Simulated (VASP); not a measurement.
TePb:

```
Pb Te
1.0
     0.00000    3.26784    3.26784
     3.26784    0.00000    3.26784
     3.26784    3.26784    0.00000
Pb Te
1 1
Direct
  0.00000 0.00000 0.00000
  0.50000 0.50000 0.50000
```

Base run:

| Quantity | Value |
| --- | --- |
| Program | VASP 6.6.1 |
| Functional | PBEsol |
| Potentials or basis | VASP PAW PBE potentials, release 64 (Pb_d, Te) |
| Cutoff | 500 eV |
| k mesh | 4 × 4 × 4 |
| Occupations | gaussian, width 0.01 eV |
| Spin | no spin polarisation |

Its results: band gap on the k mesh 0.74 eV, direct; pressure -1.8 GPa.

**Question.** The run is repeated on the same cell with these changes: functional from PBEsol to LDA; potentials or basis from VASP PAW PBE potentials, release 64 (Pb_d, Te) to VASP PAW LDA potentials, release 64 (Pb_d, Te). What comes out?

**Answer.** Band gap on the k mesh 0.70 eV, direct; pressure -2.9 GPa.

Caveats: spin-orbit coupling is left out, which moves the levels of the heavy elements; the PAW data sets were made with another functional, which shifts forces and pressure a little (some runs).

A k mesh can miss the band edges.

Wall-clock times with 2 atoms in the input: LDA single point, 17 s; PBEsol single point, 31 s. They ran on one MPI rank of Intel Xeon 8259CL. Launch command: `mpirun -np 1 vasp_std > vasp.out`. The times give a sense of scale, and aren't a controlled comparison. The hosts were shared, so the times are rough.
